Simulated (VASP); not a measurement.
# PbSe2 (R-3m) in VASP: a series of runs

The runs below take PbSe2 through single point, with PBEsol, LDA.

Program: VASP 6.6.1. These are calculated values, not measurements. Logs are shortened: lines on timing, memory, paths and dates and some standing lists are left out, and cuts for length are marked.

### Step 1. The cell of the first run

It takes space group R-3m (No. 166, trigonal). Conventional cell: a = 4.105 Å, b = 4.105 Å, c = 17.053 Å, α = 90.00°, β = 90.00°, γ = 120.00°. Pb (site symmetry -3m) has 8 Se at 2.94 to 3.95 Å and 6 Pb at 4.11 Å within 4.2 Å. Se (site symmetry 3m) has 4 Pb at 2.94 to 3.95 Å and 12 Se at 3.24 to 4.20 Å within 4.3 Å.

### Step 2. Single point, PBEsol

File INCAR:

```
PREC = Accurate
ENCUT = 500
EDIFF = 1E-6
ISMEAR = 0
SIGMA = 0.05
LREAL = F
LASPH = T
NELM = 120
ALGO = Normal
ISIF = 2
LWAVE = F
LCHARG = F
GGA = PS
NBANDS = 20
GGA_COMPAT = F
```

File KPOINTS:

```
regular mesh
0
Gamma
  10 10 10
```

File POSCAR:

```
PbSe2
1.0
    2.0525517140      1.1850412846      5.6842763185
   -2.0525517140      1.1850412846      5.6842763185
    0.0000000000     -2.3700825692      5.6842763185
Pb Se
1 2
Direct
    0.0000000000      0.0000000000      0.0000000000
    0.2316299916      0.2316299916      0.2316299916
    0.7683700084      0.7683700084      0.7683700084
```

Potentials or basis: VASP PAW PBE potentials, release 64 (Pb_d, Se).

The run is started by

```
> cat potpaw_PBE.64/Pb_d/POTCAR potpaw_PBE.64/Se/POTCAR > POTCAR
> mpirun -np 1 vasp_std > vasp.out
```

OUTCAR:

```text
PREC = Accurate
   ENCUT = 500
   EDIFF = 1E-6
   ISMEAR = 0
   LREAL = F
   LASPH = T
   NELM = 120
   ISIF = 2
   GGA = PS

 ion  position               nearest neighbor table
   1  0.000  0.000  0.000-   3 2.94   2 2.94   3 2.94   3 2.94   2 2.94   2 2.94
   2  0.232  0.232  0.232-   1 2.94   1 2.94   1 2.94
   3  0.768  0.768  0.768-   1 2.94   1 2.94   1 2.94

  LATTYP: Found a trigonal (rhomboedric) cell.
 ALAT       =     6.1585946976
 COS(alpha) =     0.7778455771

  Lattice vectors:

 A1 = (   2.0525517140,   1.1850412846,   5.6842763185)
 A2 = (  -2.0525517140,   1.1850412846,   5.6842763185)
 A3 = (   0.0000000000,  -2.3700825692,   5.6842763185)

Analysis of symmetry for initial positions (statically):
=====================================================================
 Subroutine PRICEL returns:
 Original cell was already a primitive cell.

 Routine SETGRP: Setting up the symmetry group for a
 trigonal (rhombohedral) supercell.

 Subroutine GETGRP returns: Found 12 space group operations
 (whereof 12 operations were pure point group operations)
 out of a pool of 12 trial point group operations.

The static configuration has the point symmetry D_3d.

Analysis of symmetry for dynamics (positions and initial velocities):
=====================================================================
 Subroutine PRICEL returns:
 Original cell was already a primitive cell.

 Routine SETGRP: Setting up the symmetry group for a
 trigonal (rhombohedral) supercell.

 Subroutine GETGRP returns: Found 12 space group operations
 (whereof 12 operations were pure point group operations)
 out of a pool of 12 trial point group operations.

The dynamic configuration has the point symmetry D_3d.

 Subroutine INISYM returns: Found 12 space group operations
 (whereof 12 operations are pure point group operations),
 and found     1 'primitive' translations

----------------------------------------------------------------------------------------

                                     Primitive cell

  volume of cell :      82.9572

  direct lattice vectors                    reciprocal lattice vectors
     2.052551714  1.185041285  5.684276319     0.243599222  0.140642076  0.058641297
    -2.052551714  1.185041285  5.684276319    -0.243599222  0.140642076  0.058641297
     0.000000000 -2.370082569  5.684276319     0.000000000 -0.281284152  0.058641297

  length of vectors
     6.158594698  6.158594698  6.158594698     0.287331822  0.287331822  0.287331822

  position of ions in fractional coordinates (direct lattice)
     0.000000000  0.000000000  0.000000000
     0.231629992  0.231629992  0.231629992
     0.768370008  0.768370008  0.768370008

  ion indices of the primitive-cell ions
   primitive index   ion index
                 1           1
                 2           2
                 3           3

----------------------------------------------------------------------------------------

 KPOINTS: regular mesh

Automatic generation of k-mesh.
 Grid dimensions read from file:
 generate k-points for:   10   10   10

 Generating k-lattice:

  Cartesian coordinates                     Fractional coordinates (reciprocal lattice)
     0.024359922  0.014064208  0.005864130     0.100000000  0.000000000 -0.000000000
    -0.024359922  0.014064208  0.005864130     0.000000000  0.100000000 -0.000000000
     0.000000000 -0.028128415  0.005864130    -0.000000000 -0.000000000  0.100000000

  Length of vectors
     0.028733182  0.028733182  0.028733182

  Shift w.r.t. Gamma in fractional coordinates (k-lattice)
     0.000000000  0.000000000  0.000000000

 Subroutine IBZKPT returns following result:
 ===========================================

 Found    116 irreducible k-points:

 Following reciprocal coordinates:
            Coordinates               Weight
  0.000000  0.000000  0.000000      1.000000
  0.100000 -0.000000  0.000000      6.000000
  0.200000 -0.000000  0.000000      6.000000
  0.300000  0.000000  0.000000      6.000000
  0.400000  0.000000  0.000000      6.000000
  0.500000 -0.000000  0.000000      3.000000
[... 16 lines left out ...]
  0.300000  0.300000  0.000000      6.000000
  0.400000  0.300000  0.000000     12.000000
 [... further k-points ...]
   k-points           NKPTS =    116   k-points in BZ     NKDIM =    116   number of bands    NBANDS=     20
   number of dos      NEDOS =    301   number of ions     NIONS =      3
   total plane-waves  NPLWV = 110592
   dimension x,y,z NGX =    48 NGY =   48 NGZ =   48
   dimension x,y,z NGXF=    96 NGYF=   96 NGZF=   96
   ions per type =               1   2
   NGX,Y,Z   is equivalent  to a cutoff of  12.96, 12.96, 12.96 a.u.
   NGXF,Y,Z  is equivalent  to a cutoff of  25.91, 25.91, 25.91 a.u.
 SYSTEM =  unknown system
   PREC   = accura    normal or accurate (medium, high low for compatibility)
   ISTART =      0    job   : 0-new  1-cont  2-samecut
   ICHARG =      2    charge: 1-file 2-atom 10-const
   ISPIN  =      1    spin polarized calculation?
   LNONCOLLINEAR =      F non collinear calculations
   LSORBIT =      F    spin-orbit coupling
   LASPH  =      T    aspherical Exc in radial PAW
   ENCUT  =  500.0 eV  36.75 Ry    6.06 a.u.  11.23 11.23 11.23*2*pi/ulx,y,z
   NELM   =    120;   NELMIN=  2; NELMDL= -5     # of ELM steps
   EDIFF  = 0.1E-05   stopping-criterion for ELM
   LREAL  =      F    real-space projection
   EDIFFG = 0.1E-04   stopping-criterion for IOM
   NSW    =      0    number of steps for IOM
   IBRION =     -1    ionic relax: 0-MD 1-quasi-New 2-CG
   NFREE  =      0    steps in history (QN), initial steepest desc. (CG)
   ISIF   =      2    stress and relaxation
   ISYM   =      2    0-nonsym 1-usesym 2-fastsym
   POTIM  = 0.5000    time-step for ionic-motion
   TEBEG  =    0.0;   TEEND  =   0.0 temperature during run
   PSTRESS=    0.0 pullay stress
   NELECT =      26.0000    total number of electrons
   NUPDOWN=      -1.0000    fix difference up-down
   EMIN   =  10.00;   EMAX   =-10.00  energy-range for DOS
   EFERMI =   0.00;   METHOD = LEGACY
   ISMEAR =     0;   SIGMA  =   0.05  broadening in eV -4-tet -1-fermi 0-gaus
   EFERMI_NEDOS =   21; number of points for ismear=-14 and -15
   IALGO  =     38    algorithm
   IMIX   =      4    mixing-type and parameters
     AMIX     =   0.40;   BMIX     =  1.00
     AMIX_MAG =   1.60;   BMIX_MAG =  1.00
  volume/ion in A,a.u.               =      27.65       186.61
  Fermi-wavevector in a.u.,A,eV,Ry     =   1.112025  2.101423 16.824963  1.236600
  Thomas-Fermi vector in A             =   2.248595
   LORBIT       =      0    0 simple, 1 ext, 2 COOP (PROOUT), +10 PAW based schemes
   GGA     = PS    functional components
   LHFCALC =     F    Hartree Fock is set to
   AEXX    =    0.0000 exact exchange contribution
   IVDW    =     0    specifies the selected vdW correction
   LEPSILON=     F    determine dielectric tensor
   LRPA    =     F    only Hartree local field effects (RPA)
 non-spin polarized calculation
 Gauss-broadening in eV      SIGMA  =   0.05
  energy-cutoff  :      500.00
  volume of cell :       82.96
 maximum number of plane-waves:      2129
 NGX is ok and might be reduce to    48
   NGX = 23   NGY = 23   NGZ = 23

 number of electron      26.0000000 magnetization

 Free energy of the ion-electron system (eV)
  ---------------------------------------------------
  ext. energy  EPLUGINS =         0.00000000
  ---------------------------------------------------
  free energy    TOTEN  =       -11.82648607 eV

  energy without entropy =      -11.82288796  energy(sigma->0) =      -11.82468701

 E-fermi :   3.7977     XC(G=0):  -9.6340

 val. band max:        3.7973792501   @ k =   0.3000   0.3000   0.0000
 cond. band min:       3.7993493269   @ k =   0.2000   0.1000  -0.0000
 fundamental gap:      0.0019700768
 Fermi energy:         3.7976895429

 k-point     1 :       0.0000    0.0000    0.0000
  band No.  band energies     occupation
      1     -12.6320      2.00000
      2     -12.6320      2.00000
      3     -12.5973      2.00000
      4     -12.5706      2.00000
      5     -12.5706      2.00000
      6      -9.8497      2.00000
[... 12 lines left out ...]
     19      11.6450      0.00000
     20      11.6450      0.00000

 k-point     2 :       0.1000   -0.0000    0.0000
  band No.  band energies     occupation
      1     -12.6409      2.00000
      2     -12.6270      2.00000
      3     -12.5936      2.00000
      4     -12.5749      2.00000
      5     -12.5703      2.00000
      6      -9.7687      2.00000
[... 12 lines left out ...]
     19      11.8470      0.00000
     20      11.8776      0.00000

 k-point     3 :       0.2000   -0.0000    0.0000
  band No.  band energies     occupation
      1     -12.6676      2.00000
      2     -12.6158      2.00000
      3     -12.5895      2.00000
      4     -12.5774      2.00000
      5     -12.5676      2.00000
      6      -9.5305      2.00000
[... 12 lines left out ...]
     19      11.9480      0.00000
     20      12.5034      0.00000

 k-point     4 :       0.3000    0.0000    0.0000
  band No.  band energies     occupation
      1     -12.7039      2.00000
      2     -12.6072      2.00000
      3     -12.5971      2.00000
      4     -12.5648      2.00000
      5     -12.5586      2.00000
      6      -9.1569      2.00000
[... 12 lines left out ...]
     19      12.1304      0.00000
     20      13.3945      0.00000

 k-point     5 :       0.4000    0.0000    0.0000
  band No.  band energies     occupation
      1     -12.7343      2.00000
      2     -12.6047      2.00000
      3     -12.6035      2.00000
      4     -12.5535      2.00000
      5     -12.5468      2.00000
      6      -8.7032      2.00000
[... 12 lines left out ...]
     19      12.8226      0.00000
     20      13.5941      0.00000
[... 353 lines left out ...]
      6      -8.6193      2.00000
[... 12 lines left out ...]
     19      11.5551      0.00000
     20      13.3361      0.00000

 k-point    22 :      -0.2000    0.2000    0.0000
  band No.  band energies     occupation
      1     -12.7002      2.00000
      2     -12.6245      2.00000
      3     -12.5880      2.00000
      4     -12.5748      2.00000
      5     -12.5498      2.00000
      6      -9.0088      2.00000
[... 12 lines left out ...]
     19      11.3664      0.00000
     20      13.1484      0.00000

 k-point    23 :       0.3000    0.3000    0.0000
  band No.  band energies     occupation
      1     -12.7034      2.00000
      2     -12.6067      2.00000
      3     -12.5960      2.00000
      4     -12.5645      2.00000
      5     -12.5585      2.00000
      6      -9.1184      2.00000
[... 12 lines left out ...]
     19      12.3149      0.00000
     20      13.2329      0.00000

 k-point    24 :       0.4000    0.3000    0.0000
  band No.  band energies     occupation
      1     -12.7153      2.00000
      2     -12.6131      2.00000
      3     -12.5961      2.00000
      4     -12.5633      2.00000
      5     -12.5491      2.00000
      6      -8.8630      2.00000
[... 12 lines left out ...]
     19      12.2862      0.00000
     20      12.9367      0.00000

 [... further k-points ...]

------------------------ aborting loop because EDIFF is reached ----------------------------------------

  FORCE on cell =-STRESS in cart. coord.  units (eV):
  Direction    XX          YY          ZZ          XY          YZ          ZX
  --------------------------------------------------------------------------------------
  -------------------------------------------------------------------------------------
  Total       -1.4497471     -1.4497471     -1.5756509     -0.0000000      0.0000000     -0.0000000
  in kB      -27.9994059    -27.9994059    -30.4310246     -0.0000000      0.0000000     -0.0000000
  external PRESSURE =     -28.8099454 kB  Pullay stress =       0.0000000 kB

 VOLUME and BASIS-vectors are now :
 -----------------------------------------------------------------------------
  energy-cutoff  :      500.00
  volume of cell :       82.96
      direct lattice vectors                 reciprocal lattice vectors
     2.052551714  1.185041285  5.684276319     0.243599222  0.140642076  0.058641297
    -2.052551714  1.185041285  5.684276319    -0.243599222  0.140642076  0.058641297
     0.000000000 -2.370082569  5.684276319     0.000000000 -0.281284152  0.058641297

 POSITION                                       TOTAL-FORCE (eV/Angst)
 -----------------------------------------------------------------------------------
      0.00000      0.00000      0.00000         0.000000      0.000000     -0.000000
      0.00000      0.00000      3.94995        -0.000000     -0.000000      0.020605
      0.00000      0.00000     13.10288        -0.000000      0.000000     -0.020605
 -----------------------------------------------------------------------------------
    total drift:                               -0.000000     -0.000000     -0.000000

  FREE ENERGIE OF THE ION-ELECTRON SYSTEM (eV)
  ---------------------------------------------------
  free  energy   TOTEN  =       -11.8264860664 eV

  energy  without entropy=      -11.8228879557  energy(sigma->0) =      -11.82468701
```

It took 9.2 min on 1 thread of Intel Xeon 8259CL, shared host; peak memory 0.44 GiB.

What came out:

```yaml
Free_energy: -11.8265 eV
Pressure: -2.9 GPa
Largest_force: 0.021 eV/Å
Band_gap_on_the_k_mesh: zero (bands 13 and 14 overlap by 0.78 eV)
```

Forces in eV/Å, atoms in the order of the input:
```
Pb   0.000  0.000  0.000
Se   0.000  0.000  0.021
Se   0.000  0.000 -0.021
```

Levels at points of the mesh, in eV from the Fermi level:
```tsv
k point	band 9	band 10	band 11	band 12	band 13	band 14	band 15	band 16	band 17	band 18
(0.00, 0.00, 0.00)	-1.04	-1.04	-0.99	-0.61	-0.54	-0.54	3.10	3.74	3.74	7.40
(0.50, 0.00, 0.00)	-4.02	-2.80	-2.31	-1.72	-1.62	0.72	3.21	5.27	5.39	6.95
(0.50, 0.50, 0.00)	-4.56	-2.68	-1.58	-1.37	0.00	0.14	2.70	3.99	5.07	5.47
(0.50, 0.50, 0.50)	-2.43	-1.41	-1.41	-0.18	-0.18	1.73	2.54	4.13	4.13	5.94
```

Caveat: semilocal functionals underestimate gaps, so a narrow gap can read as zero; the PAW data sets were made with another functional, which shifts forces and pressure a little; spin-orbit coupling is left out, which moves the levels of the heavy elements.

### Step 3. Single point, LDA

File INCAR:

```
ALGO = Normal
EDIFF = 1E-6
ENCUT = 500
GGA = CA
GGA_COMPAT = F
ISIF = 2
ISMEAR = 0
LASPH = T
LCHARG = T
LELF = T
LREAL = F
LVHAR = T
LWAVE = F
NBANDS = 20
NELM = 120
PREC = Accurate
SIGMA = 0.05
```

File KPOINTS:

```
k-points
0
Gamma
  10 10 10
```

POSCAR is that of step 2.

Potentials or basis: VASP PAW LDA potentials, release 64 (Pb_d, Se).

The run is started by

```
> cat potpaw_LDA.64/Pb_d/POTCAR potpaw_LDA.64/Se/POTCAR > POTCAR
> mpirun -np 1 vasp_std > vasp.out
```

OUTCAR:

```text
EDIFF = 1E-6
   ENCUT = 500
   GGA = CA
   ISIF = 2
   ISMEAR = 0
   LASPH = T
   LREAL = F
   NELM = 120
   PREC = Accurate

 ion  position               nearest neighbor table
   1  0.000  0.000  0.000-   3 2.94   2 2.94   3 2.94   3 2.94   2 2.94   2 2.94
   2  0.232  0.232  0.232-   1 2.94   1 2.94   1 2.94
   3  0.768  0.768  0.768-   1 2.94   1 2.94   1 2.94

  LATTYP: Found a trigonal (rhomboedric) cell.
 ALAT       =     6.1585946976
[... 747 lines left out ...]

  FORCE on cell =-STRESS in cart. coord.  units (eV):
  Direction    XX          YY          ZZ          XY          YZ          ZX
  --------------------------------------------------------------------------------------
  -------------------------------------------------------------------------------------
  Total       -2.1451771     -2.1451771     -2.3607395      0.0000000      0.0000000     -0.0000000
  in kB      -41.4304561    -41.4304561    -45.5936777      0.0000000      0.0000000     -0.0000000
  external PRESSURE =     -42.8181967 kB  Pullay stress =       0.0000000 kB

 VOLUME and BASIS-vectors are now :
 -----------------------------------------------------------------------------
  energy-cutoff  :      500.00
  volume of cell :       82.96
      direct lattice vectors                 reciprocal lattice vectors
     2.052551714  1.185041285  5.684276319     0.243599222  0.140642076  0.058641297
    -2.052551714  1.185041285  5.684276319    -0.243599222  0.140642076  0.058641297
     0.000000000 -2.370082569  5.684276319     0.000000000 -0.281284152  0.058641297

 POSITION                                       TOTAL-FORCE (eV/Angst)
 -----------------------------------------------------------------------------------
      0.00000      0.00000      0.00000        -0.000000      0.000000      0.000000
      0.00000      0.00000      3.94995         0.000000     -0.000000      0.065688
      0.00000      0.00000     13.10288         0.000000     -0.000000     -0.065688
 -----------------------------------------------------------------------------------
    total drift:                               -0.000000     -0.000000     -0.000000

  FREE ENERGIE OF THE ION-ELECTRON SYSTEM (eV)
  ---------------------------------------------------
  free  energy   TOTEN  =       -12.6655883420 eV

  energy  without entropy=      -12.6618751673  energy(sigma->0) =      -12.66373175
```

OSZICAR:

```text
N       E                     dE             d eps       ncg     rms          rms(c)
DAV:   1     0.213183652097E+03    0.21318E+03   -0.11633E+04  4640   0.123E+03
DAV:   2     0.649599773797E+01   -0.20669E+03   -0.19931E+03  4960   0.315E+02
DAV:   3    -0.122242477354E+02   -0.18720E+02   -0.18357E+02  6128   0.102E+02
DAV:   4    -0.128099200963E+02   -0.58567E+00   -0.57580E+00  5424   0.189E+01
DAV:   5    -0.128288656887E+02   -0.18946E-01   -0.18940E-01  6268   0.373E+00    0.348E+00
DAV:   6    -0.126776722655E+02    0.15119E+00   -0.36563E-01  6620   0.601E+00    0.216E+00
DAV:   7    -0.126673424140E+02    0.10330E-01   -0.64268E-02  5600   0.156E+00    0.820E-01
DAV:   8    -0.126656344499E+02    0.17080E-02   -0.60733E-03  6156   0.767E-01    0.114E-01
DAV:   9    -0.126655870659E+02    0.47384E-04   -0.70871E-04  5520   0.194E-01    0.433E-02
DAV:  10    -0.126655914134E+02   -0.43476E-05   -0.99081E-05  6228   0.642E-02    0.164E-02
DAV:  11    -0.126655881476E+02    0.32659E-05   -0.14293E-05  5472   0.263E-02    0.711E-03
DAV:  12    -0.126655883420E+02   -0.19440E-06   -0.21618E-06  4452   0.905E-03
   1 F= -.12665588E+02 E0= -.12663732E+02  d E =-.371317E-02
```

Run time: 9.2 min. Hardware: 1 thread of Intel Xeon 8259CL, shared host; peak memory 0.37 GiB.

Results:

* Free energy: -12.6656 eV
* Pressure: -4.3 GPa
* Largest force: 0.066 eV/Å
* Band gap on the k mesh: zero (bands 13 and 14 overlap by 0.78 eV)

Forces on the atoms (eV/Å):
```
Pb   0.000  0.000  0.000
Se   0.000  0.000  0.066
Se   0.000  0.000 -0.066
```

Levels at points of the mesh, in eV from the Fermi level:
```
           k point  band 10  band 11  band 12  band 13  band 14  band 15  band 16  band 17
(0.00, 0.00, 0.00)    -1.03    -1.01    -0.63    -0.54    -0.54     3.07     3.70     3.70
(0.50, 0.00, 0.00)    -2.79    -2.30    -1.71    -1.61     0.72     3.17     5.22     5.34
(0.50, 0.50, 0.00)    -2.68    -1.59    -1.38     0.01     0.14     2.66     3.96     5.10
(0.50, 0.50, 0.50)    -1.40    -1.40    -0.18    -0.18     1.72     2.49     4.08     4.08
```

Caveat: the cell stands under tension; semilocal functionals underestimate gaps, so a narrow gap can read as zero; spin-orbit coupling is left out, which moves the levels of the heavy elements.
